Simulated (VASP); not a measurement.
# SiS2 (P-3m1) in VASP: further runs, part 2 of 2

VASP 6.6.1. Earlier steps stand in the parts before.

### 3 G0W0 quasiparticle levels, LDA

Contents of POSCAR:

```
SiS2
1.0
    3.2811377203      0.0000000000      0.0000000000
   -1.6405688601      2.8415486191      0.0000000000
    0.0000000000      0.0000000000      5.8925371536
Si S
1 2
Direct
    0.0000000000      0.0000000000      0.0000000000
    0.3333333333      0.6666666667      0.2228893834
    0.6666666667      0.3333333333      0.7771106166
```

Contents of INCAR.step1:

```
SYSTEM = SiS2
PREC = Accurate
ENCUT = 500
EDIFF = 1E-8
ISMEAR = 0
SIGMA = 0.01
LREAL = .False.
LASPH = .True.
NELM = 100
ALGO = Normal
LWAVE = .True.
LCHARG = .False.
GGA = CA
```

Contents of INCAR.step2:

```
SYSTEM = SiS2
PREC = Accurate
ENCUT = 500
EDIFF = 1E-8
ISMEAR = 0
SIGMA = 0.01
LREAL = .False.
LASPH = .True.
NELM = 1
ALGO = Exact
LWAVE = .True.
LCHARG = .False.
GGA = CA
NBANDS = 214
LOPTICS = .True.
ISTART = 1
```

Contents of INCAR.step3:

```
SYSTEM = SiS2
PREC = Accurate
ENCUT = 500
EDIFF = 1E-8
ISMEAR = 0
SIGMA = 0.01
LREAL = .False.
LASPH = .True.
ALGO = EVGW0
LWAVE = .False.
LCHARG = .False.
GGA = CA
NELMGW = 1
NBANDS = 214
ENCUTGW = 140.0
NOMEGA = 96
PRECFOCK = Fast
ISTART = 1
NBANDSGW = 16
OMEGAMAX = 20
```

Contents of KPOINTS:

```
regular mesh
0
Gamma
  6 6 2
  0 0 0
```

Potentials or basis: VASP PAW LDA potentials, release 64 (Si_GW, S_GW).

Started as:

```sh
> cat potpaw_LDA.64/Si_GW/POTCAR potpaw_LDA.64/S_GW/POTCAR > POTCAR
> cp INCAR.step1 INCAR
> mpirun -np 1 vasp_std > vasp.out
> cp INCAR.step2 INCAR
> mpirun -np 1 vasp_std > vasp.out
> cp INCAR.step3 INCAR
> mpirun -np 1 vasp_std > vasp.out
```

OUTCAR:

```text
SYSTEM = SiS2
   PREC = Accurate
   ENCUT = 500
   EDIFF = 1E-8
   ISMEAR = 0
   LREAL = .False.
   LASPH = .True.
   GGA = CA
   NELMGW = 1
   ENCUTGW = 140.0
   PRECFOCK = Fast
   ISTART = 1

 ion  position               nearest neighbor table
   1  0.000  0.000  0.000-   2 2.31   3 2.31   2 2.31   3 2.31   3 2.31   2 2.31
   2  0.333  0.667  0.223-   1 2.31   1 2.31   1 2.31
   3  0.667  0.333  0.777-   1 2.31   1 2.31   1 2.31

  LATTYP: Found a hexagonal cell.
 ALAT       =     3.2811377203
 C/A-ratio  =     1.7958822993

  Lattice vectors:

 A1 = (   3.2811377203,   0.0000000000,   0.0000000000)
 A2 = (  -1.6405688601,   2.8415486191,   0.0000000000)
 A3 = (   0.0000000000,   0.0000000000,   5.8925371536)

Analysis of symmetry for initial positions (statically):
=====================================================================
 Subroutine PRICEL returns:
 Original cell was already a primitive cell.

 Routine SETGRP: Setting up the symmetry group for a
 hexagonal supercell.
[... 136 lines left out ...]
   LHFCALC =     T    Hartree Fock is set to
   PRECFOCK=fast      Normal, Fast or Accurate (Low or Medium for compatibility)
   ENCUT4O =  -1.0   cutoff for four orbital integrals eV
   NKREDX  =     1    reduce k-point grid by
   NKREDY  =     1    reduce k-point grid by
   NKREDZ  =     1    reduce k-point grid by
   AEXX    =    1.0000 exact exchange contribution
   HFSCREEN=    0.0000 screening length (either q_TF or 0.3 A-1)
   HFSCREENC=   0.0000 screening length for correlation (either q_TF or 0.3 A-1)
   ENCUTFOCK=  -1.0 apply spherical cutoff to Coloumb kernel
   IVDW    =     0    specifies the selected vdW correction
   LEPSILON=     F    determine dielectric tensor
   LRPA    =     F    only Hartree local field effects (RPA)
   LRPAFORCE           =     F    calculate RPA forces
   ENCUTGW             = 140.0    cutoff for response function in eV
   ENCUTGWSOFT         = 112.0    soft cutoff for Coulomb kernel in GW response function in eV
   ENCUTLF             =  -1.0    cutoff for local field effects
   NELMGW              =     1    number of iterations in solving QP/BSE equation
   NELMHF              =     1    number of iterations in the inner HF iteration
   NKREDLFX            =     1    NKREDLFY  =   1   NKREDLFZ  =   1
 non-spin polarized calculation
 Gauss-broadening in eV      SIGMA  =   0.01
  energy-cutoff  :      500.00
  volume of cell :       54.94
 maximum number of plane-waves:      1404
 NGX is ok and might be reduce to    24
  NGX = 14; NGY = 14; NGZ = 28
   NGX = 11   NGY = 11   NGZ = 21
 maximum number of plane-waves:       216
 NGX is ok and might be reduce to    14

 QP shifts <psi_nk| G(iteration)W_0 |psi_nk>: iteration 1
 for sc-GW calculations column KS-energies equals QP-energies in previous step
 and V_xc(KS)=  KS-energies - (<T + V_ion + V_H > + <T+V_H+V_ion>^1  + <V_x>^1)

 k-point   1 :       0.0000    0.0000    0.0000
  band No.  KS-energies  QP-energies   sigma(KS)   V_xc(KS)     V^pw_x(r,r')   Z            occupation Imag(sigma)

      1     -10.6617     -11.0797     -13.4318     -12.8075     -21.4047       0.6695       2.0000       1.5747
      2      -7.8090      -8.2343     -14.1451     -13.5149     -21.3658       0.6749       2.0000       1.1173
      3      -1.2986      -2.0233     -12.7547     -11.7653     -16.8026       0.7324       2.0000       0.4016
      4       4.2299       3.7004     -14.4398     -13.7439     -15.9765       0.7608       2.0000       0.0330
      5       4.2299       3.7004     -14.4398     -13.7439     -15.9765       0.7608       2.0000       0.0330
      6       4.3275       3.7544     -14.4196     -13.6719     -16.0078       0.7665       2.0000       0.0310
[... 255 lines left out ...]
      2      -7.0624      -7.5057     -14.5514     -13.9000     -21.4127       0.6806       2.0000       0.9540
      3      -3.4652      -4.1209     -13.0452     -12.1326     -17.3058       0.7185       2.0000       0.3964
      4      -0.3522      -1.0125     -13.0867     -12.2003     -16.4247       0.7449       2.0000       0.2667
      5      -0.3522      -1.0125     -13.0867     -12.2003     -16.4247       0.7449       2.0000       0.2667
      6       0.1860      -0.4922     -13.1960     -12.2759     -16.2830       0.7372       2.0000       0.1830
[... 8 lines left out ...]
     15      14.2538      14.8914     -10.6889     -11.5173      -5.0499       0.7697       0.0000      -0.1963
     16      14.5723      15.2068     -10.4764     -11.2997      -4.9574       0.7707       0.0000      -0.2430
```

OUTCAR.step2:

```text
SYSTEM = SiS2
   PREC = Accurate
   ENCUT = 500
   EDIFF = 1E-8
[... 871 lines left out ...]
  --------------------------------------------------------------------------------------------------------------
     0.00000     9.52506     9.52506     6.74021     0.00000    -0.00000    -0.00000
     1.74821    10.88431    10.88431     7.23146     0.00000    -0.00000    -0.00000
     3.49642    16.12060    16.12060     9.41406     0.00000     0.00000    -0.00000
     5.24464    12.98129    12.98129    14.17018     0.00000    -0.00000     0.00000
     6.99285    -2.23622    -2.23622     7.45002    -0.00000     0.00000     0.00000
     8.74106    -4.41754    -4.41754    -2.07568    -0.00000    -0.00000    -0.00000
[... 92 lines left out ...]
   171.32481     0.98620     0.98620     0.98649    -0.00000    -0.00000    -0.00000
   173.07302     0.98649     0.98649     0.98678    -0.00000    -0.00000    -0.00000
```

Run time: 12 min. Hardware: 1 thread of Intel Xeon Platinum 8375C at 2.90GHz (Ice Lake), shared host; peak memory 0.83 GiB.

What came out:

```yaml
Quasiparticle_gap: 2.34 eV
Least_direct_quasiparticle_gap: 2.93 eV
Band_gap_of_the_starting_levels_on_the_mesh: 1.26 eV
Least_direct_gap_of_the_starting_levels_on_the_mesh: 1.82 eV
```

Caveat: the k points lie up to 0.53 Å⁻¹ apart; bands, screening cutoff and mesh are small and nothing is extrapolated, so the quasiparticle values aren't converged.

### 4 G0W0 quasiparticle levels, PBE

POSCAR is that of step 3.

INCAR.step1, as its differences from that of step 3:

```diff
@@ -8,3 +8,3 @@
 LASPH = .True.
-NELM = 100
+NELM = 60
 ALGO = Normal
@@ -12,2 +12,2 @@
 LCHARG = .False.
-GGA = CA
+GGA = PE
```

INCAR.step2, as its differences from that of step 3:

```diff
@@ -12,3 +12,3 @@
 LCHARG = .False.
-GGA = CA
+GGA = PE
 NBANDS = 214
```

INCAR.step3, as its differences from that of step 3:

```diff
@@ -11,3 +11,3 @@
 LCHARG = .False.
-GGA = CA
+GGA = PE
 NELMGW = 1
```

KPOINTS is that of step 3.

Potentials or basis: VASP PAW PBE potentials, release 64 (Si_GW, S_GW).

Started as:

```sh
> cat potpaw_PBE.64/Si_GW/POTCAR potpaw_PBE.64/S_GW/POTCAR > POTCAR
> cp INCAR.step1 INCAR
> mpirun -np 1 vasp_std > vasp.out
> cp INCAR.step2 INCAR
> mpirun -np 1 vasp_std > vasp.out
> cp INCAR.step3 INCAR
> mpirun -np 1 vasp_std > vasp.out
```

OUTCAR:

```text
SYSTEM = SiS2
   PREC = Accurate
   ENCUT = 500
   EDIFF = 1E-8
   ISMEAR = 0
   LREAL = .False.
   LASPH = .True.
   GGA = PE
   NELMGW = 1
   ENCUTGW = 140.0
   PRECFOCK = Fast
   ISTART = 1

 ion  position               nearest neighbor table
   1  0.000  0.000  0.000-   2 2.31   3 2.31   2 2.31   3 2.31   3 2.31   2 2.31
   2  0.333  0.667  0.223-   1 2.31   1 2.31   1 2.31
   3  0.667  0.333  0.777-   1 2.31   1 2.31   1 2.31

  LATTYP: Found a hexagonal cell.
 ALAT       =     3.2811377203
 C/A-ratio  =     1.7958822993

  Lattice vectors:

 A1 = (   3.2811377203,   0.0000000000,   0.0000000000)
 A2 = (  -1.6405688601,   2.8415486191,   0.0000000000)
 A3 = (   0.0000000000,   0.0000000000,   5.8925371536)

Analysis of symmetry for initial positions (statically):
=====================================================================
 Subroutine PRICEL returns:
 Original cell was already a primitive cell.

 Routine SETGRP: Setting up the symmetry group for a
 hexagonal supercell.

 Subroutine GETGRP returns: Found 12 space group operations
 (whereof 12 operations were pure point group operations)
 out of a pool of 24 trial point group operations.

The static configuration has the point symmetry D_3d.

Analysis of symmetry for dynamics (positions and initial velocities):
=====================================================================
 Subroutine PRICEL returns:
 Original cell was already a primitive cell.

 Routine SETGRP: Setting up the symmetry group for a
 hexagonal supercell.

 Subroutine GETGRP returns: Found 12 space group operations
 (whereof 12 operations were pure point group operations)
 out of a pool of 24 trial point group operations.
[... 89 lines left out ...]
   LASPH  =      T    aspherical Exc in radial PAW
   ENCUT  =  500.0 eV  36.75 Ry    6.06 a.u.   5.98  5.98 10.74*2*pi/ulx,y,z
   NELM   =     60;   NELMIN=  2; NELMDL=  0     # of ELM steps
   EDIFF  = 0.1E-07   stopping-criterion for ELM
   LREAL  =      F    real-space projection
   EDIFFG = 0.1E-06   stopping-criterion for IOM
   NSW    =      0    number of steps for IOM
   IBRION =     -1    ionic relax: 0-MD 1-quasi-New 2-CG
   NFREE  =      0    steps in history (QN), initial steepest desc. (CG)
   ISIF   =      0    stress and relaxation
   ISYM   =      3    0-nonsym 1-usesym 2-fastsym
   POTIM  = 0.5000    time-step for ionic-motion
   TEBEG  =    0.0;   TEEND  =   0.0 temperature during run
   PSTRESS=    0.0 pullay stress
   NELECT =      16.0000    total number of electrons
   NUPDOWN=      -1.0000    fix difference up-down
   EMIN   =  10.00;   EMAX   =-10.00  energy-range for DOS
   EFERMI =   0.00;   METHOD = LEGACY
   ISMEAR =     0;   SIGMA  =   0.01  broadening in eV -4-tet -1-fermi 0-gaus
   EFERMI_NEDOS =   21; number of points for ismear=-14 and -15
   IALGO  =     38    algorithm
   IMIX   =      4    mixing-type and parameters
     AMIX     =   0.40;   BMIX     =  1.00
     AMIX_MAG =   1.60;   BMIX_MAG =  1.00
  volume/ion in A,a.u.               =      18.31       123.58
  Fermi-wavevector in a.u.,A,eV,Ry     =   1.085144  2.050626 16.021382  1.177538
  Thomas-Fermi vector in A             =   2.221251
   LORBIT       =      0    0 simple, 1 ext, 2 COOP (PROOUT), +10 PAW based schemes
   GGA     = PE    functional components
   LHFCALC =     T    Hartree Fock is set to
   PRECFOCK=fast      Normal, Fast or Accurate (Low or Medium for compatibility)
   ENCUT4O =  -1.0   cutoff for four orbital integrals eV
   NKREDX  =     1    reduce k-point grid by
   NKREDY  =     1    reduce k-point grid by
   NKREDZ  =     1    reduce k-point grid by
   AEXX    =    1.0000 exact exchange contribution
   HFSCREEN=    0.0000 screening length (either q_TF or 0.3 A-1)
   HFSCREENC=   0.0000 screening length for correlation (either q_TF or 0.3 A-1)
   ENCUTFOCK=  -1.0 apply spherical cutoff to Coloumb kernel
   IVDW    =     0    specifies the selected vdW correction
   LEPSILON=     F    determine dielectric tensor
   LRPA    =     F    only Hartree local field effects (RPA)
   LRPAFORCE           =     F    calculate RPA forces
   ENCUTGW             = 140.0    cutoff for response function in eV
   ENCUTGWSOFT         = 112.0    soft cutoff for Coulomb kernel in GW response function in eV
   ENCUTLF             =  -1.0    cutoff for local field effects
   NELMGW              =     1    number of iterations in solving QP/BSE equation
   NELMHF              =     1    number of iterations in the inner HF iteration
   NKREDLFX            =     1    NKREDLFY  =   1   NKREDLFZ  =   1
 non-spin polarized calculation
 Gauss-broadening in eV      SIGMA  =   0.01
  energy-cutoff  :      500.00
  volume of cell :       54.94
 maximum number of plane-waves:      1404
 NGX is ok and might be reduce to    24
  NGX = 14; NGY = 14; NGZ = 28
   NGX = 11   NGY = 11   NGZ = 21
 maximum number of plane-waves:       216
 NGX is ok and might be reduce to    14

 QP shifts <psi_nk| G(iteration)W_0 |psi_nk>: iteration 1
 for sc-GW calculations column KS-energies equals QP-energies in previous step
 and V_xc(KS)=  KS-energies - (<T + V_ion + V_H > + <T+V_H+V_ion>^1  + <V_x>^1)

 k-point   1 :       0.0000    0.0000    0.0000
  band No.  KS-energies  QP-energies   sigma(KS)   V_xc(KS)     V^pw_x(r,r')   Z            occupation Imag(sigma)

      1     -10.5638     -11.0760     -13.4905     -12.7234     -21.4473       0.6678       2.0000       1.5674
      2      -7.7425      -8.2280     -14.2036     -13.4845     -21.4199       0.6751       2.0000       1.1229
      3      -1.1353      -2.0304     -12.8727     -11.6593     -16.8784       0.7376       2.0000       0.3970
      4       4.3456       3.6874     -14.4954     -13.6327     -16.0398       0.7630       2.0000       0.0327
      5       4.3456       3.6874     -14.4954     -13.6327     -16.0398       0.7630       2.0000       0.0327
      6       4.4557       3.7386     -14.4816     -13.5480     -16.0759       0.7681       2.0000       0.0307
[... 255 lines left out ...]
      2      -7.0072      -7.5047     -14.6039     -13.8753     -21.4647       0.6829       2.0000       0.9615
      3      -3.3093      -4.1429     -13.0998     -11.9400     -17.3174       0.7188       2.0000       0.3875
      4      -0.1932      -1.0226     -13.1629     -12.0551     -16.4739       0.7487       2.0000       0.2602
      5      -0.1932      -1.0226     -13.1629     -12.0551     -16.4739       0.7487       2.0000       0.2602
      6       0.3440      -0.5045     -13.2775     -12.1268     -16.3425       0.7374       2.0000       0.1760
[... 8 lines left out ...]
     15      14.4992      14.9462     -10.6616     -11.2402      -5.0597       0.7725       0.0000      -0.1910
     16      14.9387      15.2831     -10.2735     -10.7173      -4.8335       0.7760       0.0000      -0.2345
```

OUTCAR.step2:

```text
SYSTEM = SiS2
   PREC = Accurate
   ENCUT = 500
   EDIFF = 1E-8
[... 871 lines left out ...]
  --------------------------------------------------------------------------------------------------------------
     0.00000     9.02365     9.02365     6.47846     0.00000    -0.00000    -0.00000
     1.75098    10.11574    10.11574     6.90709     0.00000    -0.00000    -0.00000
     3.50196    16.00688    16.00688     9.02285     0.00000    -0.00000    -0.00000
     5.25293    10.13638    10.13638    12.31350     0.00000    -0.00000    -0.00000
     7.00391    -0.43306    -0.43306     5.64153    -0.00000    -0.00000     0.00000
     8.75489    -5.53381    -5.53381    -5.47144    -0.00000    -0.00000     0.00000
[... 92 lines left out ...]
   171.59583     0.98626     0.98626     0.98651    -0.00000     0.00000     0.00000
   173.34681     0.98655     0.98655     0.98680    -0.00000     0.00000     0.00000
```

Wall time 8.3 min (1 thread of AMD EPYC 9R45 (Zen 5), shared host); peak memory 0.81 GiB.

Results:

```yaml
Quasiparticle_gap: 2.42 eV
Least_direct_quasiparticle_gap: 3.01 eV
Band_gap_of_the_starting_levels_on_the_mesh: 1.40 eV
Least_direct_gap_of_the_starting_levels_on_the_mesh: 1.96 eV
```

Caveat: the k points lie up to 0.53 Å⁻¹ apart; bands, screening cutoff and mesh are small and nothing is extrapolated, so the quasiparticle values aren't converged.
